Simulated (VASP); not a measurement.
Wanted: the native input for a VASP 6.6.1 run.

| Property | Result |
| --- | --- |
| Task | relaxation of cell and atoms |
| Functional | revPBE |
| Potentials or basis | VASP PAW PBE potentials, release 64 (Ga_d) |
| Cutoff | 500 eV |
| k mesh | 9 × 9 × 9 |
| Occupations | fermi-dirac, width 0.1 eV |
| Spin | no spin polarisation |
| Dipole correction | no |
| Further INCAR settings | ALGO = Normal; EDIFF = 1e-07; IBRION = 2; EDIFFG = -0.01; NSW = 80; ISIF = 3 |

The structure of Ga lies in POSCAR:

```
Ga
1.0
    0.0000000000      2.9796103622      2.9796103622
    2.9796103622      0.0000000000      2.9796103622
    2.9796103622      2.9796103622      0.0000000000
Ga
2
Direct
    0.1250000000      0.1250000000      0.1250000000
    0.8750000000      0.8750000000      0.8750000000
```

This isn't the form of Ga at room conditions, which is orthorhombic.

These files were run (other wordings do the same):

INCAR

```
  PREC = Accurate
  ENCUT = 500
  EDIFF = 1E-7
  ISMEAR = -1
  SIGMA = 0.1
  LREAL = False
  LASPH = True
  NELM = 120
  ALGO = Normal
  ISIF = 3
  LWAVE = False
  LCHARG = False
  GGA = RE
  IBRION = 2
  NSW = 80
  EDIFFG = -0.01
  GGA_COMPAT = False
  NELMIN = 4
```

KPOINTS

```
Automatic mesh
0
Gamma
  9 9 9
```

Potentials or basis: VASP PAW PBE potentials, release 64 (Ga_d).

Run with:

```console
$ cat potpaw_PBE.64/Ga_d/POTCAR > POTCAR
$ mpirun -np 1 vasp_std > vasp.out
```

It gave:

```yaml
Relaxed_volume: 26.38 Å³/atom
Relaxed_cell: a = 4.210 Å, b = 4.210 Å, c = 4.210 Å, α = 60.00°, β = 60.00°, γ = 60.00°
Space_group_after_relaxing_to_0.1_Å: Fd-3m (No. 227)
Energy_gained_by_relaxing: 0.0 meV/atom
Ionic_steps: 2
Pressure_after_relaxing: 0.0 GPa
Band_gap_on_the_k_mesh: zero (bands 13 and 14 overlap by 3.55 eV)
```

Caveat: the PAW data sets were made with another functional, which shifts forces and pressure a little.

Wall time 26 s on 1 thread of Intel(R) Xeon(R) Processor (Emerald Rapids), with other jobs on the host, peak memory 0.19 GiB.
